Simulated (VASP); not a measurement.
# Sn (Fd-3m) in VASP: notebook, part 2 of 2

VASP 6.6.1. Earlier steps stand in the parts before.

### 3 Single point, PBE (volume scaled by 0.97)

File INCAR:

```
SYSTEM = Sn
ALGO = Normal ; EDIFF = 1E-7
ENCUT = 520 ; GGA = PE
ISIF = 2 ; ISMEAR = -1
LASPH = .True. ; LCHARG = .False.
LREAL = .False. ; LWAVE = .False.
NBANDS = 21 ; NELM = 60
PREC = Accurate ; SIGMA = 0.05
```

File KPOINTS:

```
k-points
0
Gamma
  9 9 9
  0 0 0
```

File POSCAR:

```
Sn
1.0
    0.0000000000      3.2942374582      3.2942374582
    3.2942374582      0.0000000000      3.2942374582
    3.2942374582      3.2942374582      0.0000000000
Sn
2
Direct
    0.0000000000      0.0000000000      0.0000000000
    0.2500000000      0.2500000000      0.2500000000
```

Potentials or basis: VASP PAW PBE potentials, release 64 (Sn_d).

Command:

```sh
cat potpaw_PBE.64/Sn_d/POTCAR > POTCAR
mpirun -np 1 vasp_std > vasp.out
```

OUTCAR:

```text
SYSTEM = Sn
   EDIFF = 1E-7
   ENCUT = 520
   GGA = PE
   ISIF = 2
   ISMEAR = -1
   LASPH = .True.
   LREAL = .False.
   NELM = 60
   PREC = Accurate

 ion  position               nearest neighbor table
   1  0.000  0.000  0.000-   2 2.85   2 2.85   2 2.85   2 2.85
   2  0.250  0.250  0.250-   1 2.85   1 2.85   1 2.85   1 2.85

  LATTYP: Found a face centered cubic cell.
 ALAT       =     6.5884749164

  Lattice vectors:

 A1 = (   0.0000000000,   3.2942374582,   3.2942374582)
 A2 = (   3.2942374582,   0.0000000000,   3.2942374582)
 A3 = (   3.2942374582,   3.2942374582,   0.0000000000)

[... 188 lines left out ...]
      5     -16.3743      2.00000
      6     -16.1005      2.00000
[... 565 lines left out ...]
     20      14.7631      0.00000
     21      15.2075      0.00000

 [... further k-points ...]
[... 5 lines left out ...]
  --------------------------------------------------------------------------------------
  -------------------------------------------------------------------------------------
  Total        0.5012078      0.5012078      0.5012078      0.0000000      0.0000000      0.0000000
  in kB       11.2313949     11.2313949     11.2313949      0.0000000      0.0000000      0.0000000
  external PRESSURE =      11.2313949 kB  Pullay stress =       0.0000000 kB

 VOLUME and BASIS-vectors are now :
 -----------------------------------------------------------------------------
  energy-cutoff  :      520.00
  volume of cell :       71.50
      direct lattice vectors                 reciprocal lattice vectors
     0.000000000  3.294237458  3.294237458    -0.151780194  0.151780194  0.151780194
     3.294237458  0.000000000  3.294237458     0.151780194 -0.151780194  0.151780194
     3.294237458  3.294237458  0.000000000     0.151780194  0.151780194 -0.151780194

 POSITION                                       TOTAL-FORCE (eV/Angst)
 -----------------------------------------------------------------------------------
      0.00000      0.00000      0.00000         0.000000      0.000000      0.000000
      1.64712      1.64712      1.64712        -0.000000     -0.000000     -0.000000
 -----------------------------------------------------------------------------------
    total drift:                                0.000000      0.000000      0.000000

  FREE ENERGIE OF THE ION-ELECTRON SYSTEM (eV)
  ---------------------------------------------------
  free  energy   TOTEN  =        -7.6818483776 eV

  energy  without entropy=       -7.6792456763  energy(sigma->0) =       -7.68054703
```

OSZICAR:

```text
N       E                     dE             d eps       ncg     rms          rms(c)
DAV:   1     0.226653942551E+03    0.22665E+03   -0.14673E+04  1483   0.187E+03
DAV:   2     0.167984436349E+02   -0.20986E+03   -0.20535E+03  1480   0.442E+02
DAV:   3    -0.689492776958E+01   -0.23693E+02   -0.23534E+02  1735   0.139E+02
DAV:   4    -0.769842967149E+01   -0.80350E+00   -0.80300E+00  1660   0.284E+01
DAV:   5    -0.773198026794E+01   -0.33551E-01   -0.33550E-01  2143   0.538E+00    0.302E+00
DAV:   6    -0.769644492368E+01    0.35535E-01   -0.27341E-02  2002   0.204E+00    0.176E+00
DAV:   7    -0.767964690301E+01    0.16798E-01   -0.40724E-02  1585   0.210E+00    0.158E-01
DAV:   8    -0.768139851643E+01   -0.17516E-02   -0.53728E-03  1660   0.804E-01    0.517E-02
DAV:   9    -0.768181788978E+01   -0.41937E-03   -0.50122E-04  1635   0.136E-01    0.126E-02
DAV:  10    -0.768184344868E+01   -0.25559E-04   -0.42733E-05  1845   0.526E-02    0.597E-03
DAV:  11    -0.768184836390E+01   -0.49152E-05   -0.80736E-06  1566   0.147E-02    0.857E-04
DAV:  12    -0.768184837764E+01   -0.13732E-07   -0.25367E-07  1455   0.336E-03
   1 F= -.76818484E+01 E0= -.76805470E+01  d E =-.260270E-02
```

stdout:

```text
POSCAR found type information on POSCAR Sn
 POSCAR found :  1 types and       2 ions
 scaLAPACK will be used
 LDA part: xc-table for (Slater+PW92), standard interpolation
 POSCAR, INCAR and KPOINTS ok, starting setup
 FFT: planning ... GRIDC
 FFT: planning ... GRID_SOFT
 FFT: planning ... GRID
 WAVECAR not read
 entering main loop
```

Run time: 26 s. Hardware: 1 thread of Intel Xeon 6975P-C (Granite Rapids), shared host; peak memory 0.22 GiB.

Results:

| Item | Value |
| --- | --- |
| Free energy | -7.6818 eV |
| Pressure | 1.1 GPa |
| Band gap on the k mesh | zero (band 14 reaches 5.26 eV, above the bottom of band 15 at 5.10 eV) |

Caveat: the cell differs from its parent crystal (volume scaled by 0.97); spin-orbit coupling is left out, which moves the levels of the heavy elements.

### 4 Single point, PBE

This run uses another cell than the first one, of 36.85 Å³/atom, 1.063 times its volume.

File INCAR:

```
SYSTEM = Sn
  PREC = Accurate
  ENCUT = 520
  EDIFF = 1E-7
  ISMEAR = -1
  SIGMA = 0.05
  LREAL = .FALSE.
  LASPH = .TRUE.
  NELM = 60
  ALGO = Normal
  ISIF = 2
  LWAVE = .FALSE.
  LCHARG = .FALSE.
  GGA = PE
  NBANDS = 21
```

File KPOINTS:

```
regular mesh
0
G
  9 9 9
  0 0 0
```

File POSCAR:

```
Sn
1.0
    0.0000000000      3.3278544480      3.3278544480
    3.3278544480      0.0000000000      3.3278544480
    3.3278544480      3.3278544480      0.0000000000
Sn
2
Direct
    0.0000000000      0.0000000000      0.0000000000
    0.2500000000      0.2500000000      0.2500000000
```

Command:

```sh
cat potpaw_PBE.64/Sn_d/POTCAR > POTCAR
mpirun -np 1 vasp_std > vasp.out
```

Wall time 31 s (1 thread of Intel Xeon 6975P-C (Granite Rapids), shared host); peak memory 0.22 GiB.

The run converged. Its results:

- Free energy: -7.6898 eV
- Pressure: 0.0 GPa
- Band gap on the k mesh: zero (band 14 reaches 4.96 eV, above the bottom of band 15 at 4.74 eV)

Levels at points of the mesh, in eV from the Fermi level:
```
           k point  band 11  band 12  band 13  band 14  band 15  band 16  band 17  band 18
(0.00, 0.00, 0.00)   -10.05    -1.09     0.15     0.15     0.15     2.21     2.21     2.21
```

Caveat: spin-orbit coupling is left out, which moves the levels of the heavy elements.

### 5 Single point, PBE (volume scaled by 1.03)

File INCAR:

```
SYSTEM = Sn
  PREC = Accurate
  ENCUT = 520
  EDIFF = 1E-7
  ISMEAR = -1
  SIGMA = 0.05
  LREAL = .False.
  LASPH = .True.
  NELM = 100
  ALGO = Normal
  ISIF = 2
  LWAVE = .False.
  LCHARG = .False.
  GGA = PE
  NBANDS = 21
```

File KPOINTS:

```
regular mesh
0
Gamma
  9 9 9
  0 0 0
```

File POSCAR:

```
Sn
1.0
    0.0000000000      3.3608056449      3.3608056449
    3.3608056449      0.0000000000      3.3608056449
    3.3608056449      3.3608056449      0.0000000000
Sn
2
Direct
    0.0000000000      0.0000000000      0.0000000000
    0.2500000000      0.2500000000      0.2500000000
```

Command:

```sh
cat potpaw_PBE.64/Sn_d/POTCAR > POTCAR
mpirun -np 1 vasp_std > vasp.out
```

Run time: 26 s. Hardware: 1 thread of Intel Xeon 6975P-C (Granite Rapids), shared host; peak memory 0.22 GiB.

It converged, with:

- Free energy: -7.6830 eV
- Pressure: -1.0 GPa
- Band gap on the k mesh: zero (band 14 reaches 4.67 eV, above the bottom of band 15 at 4.41 eV)

Levels at points of the mesh, in eV from the Fermi level:
| k point | band 10 | band 11 | band 12 | band 13 | band 14 | band 15 | band 16 | band 17 | band 18 | band 19 |
| --- | --- | --- | --- | --- | --- | --- | --- | --- | --- | --- |
| (0.00, 0.00, 0.00) | -21.16 | -9.87 | -1.27 | 0.16 | 0.16 | 0.16 | 2.21 | 2.21 | 2.21 | 5.01 |

Caveat: the cell differs from its parent crystal (volume scaled by 1.03); spin-orbit coupling is left out, which moves the levels of the heavy elements.

### 6 Summary

| cell | gap on the mesh (eV) | pressure (GPa) |
| --- | --- | --- |
| a = 4.611 Å, angles 60.0°, 2 atoms | none | 2.5 |
| a = 4.659 Å, angles 60.0°, 2 atoms | none | 1.1 |
| a = 4.706 Å, angles 60.0°, 2 atoms | none | 0.0 |
| a = 4.753 Å, angles 60.0°, 2 atoms | none | -1.0 |

Alike in all rows: task single point; level PBE; potentials or basis VASP PAW PBE potentials, release 64 (Sn_d); no spin polarisation; k mesh 9 × 9 × 9; cutoff (eV) 520; smearing fermi-dirac 0.05 eV.

Caveats: spin-orbit coupling is left out, which moves the levels of the heavy elements.

Absolute energies hang on the potentials; compare differences alone.
